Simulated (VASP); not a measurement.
A run of VASP 6.6.1:

The input INCAR:

```
SYSTEM = GaN
ALGO = Normal ; EDIFF = 1E-8
ENCUT = 600 ; GGA = PS
IBRION = 6 ; ISIF = 3
ISMEAR = 0 ; LASPH = .TRUE.
LCHARG = .FALSE. ; LREAL = .FALSE.
LWAVE = .FALSE. ; NBANDS = 26
NELM = 60 ; NFREE = 2
NSW = 1 ; POTIM = 0.015
PREC = Accurate ; SIGMA = 0.01
```

The input KPOINTS:

```
k-points
0
G
  9 9 6
  0 0 0
```

POSCAR

```
GaN
1.0
    3.1827350591      0.0000000000      0.0000000000
   -1.5913675295      2.7563294147      0.0000000000
    0.0000000000      0.0000000000      5.1851840328
Ga N
2 2
Direct
    0.3333333333      0.6666666667      0.0001993197
    0.6666666667      0.3333333333      0.5001993197
    0.3333333333      0.6666666667      0.3768006803
    0.6666666667      0.3333333333      0.8768006803
```

Potentials or basis: VASP PAW PBE potentials, release 64 (Ga_d, N).

The run is started by

```bash
$ cat potpaw_PBE.64/Ga_d/POTCAR potpaw_PBE.64/N/POTCAR > POTCAR
$ mpirun -np 1 vasp_std > vasp.out
```

Hardware: 1 thread of Intel(R) Xeon(R) 6975P-C (Granite Rapids), with other jobs on the host.

Q: How long does it take, and how much memory?

A: Wall time 20 min on 1 thread of Intel(R) Xeon(R) 6975P-C (Granite Rapids), with other jobs on the host, peak memory 0.58 GiB. Counts: scf iterations 238, k points 48.
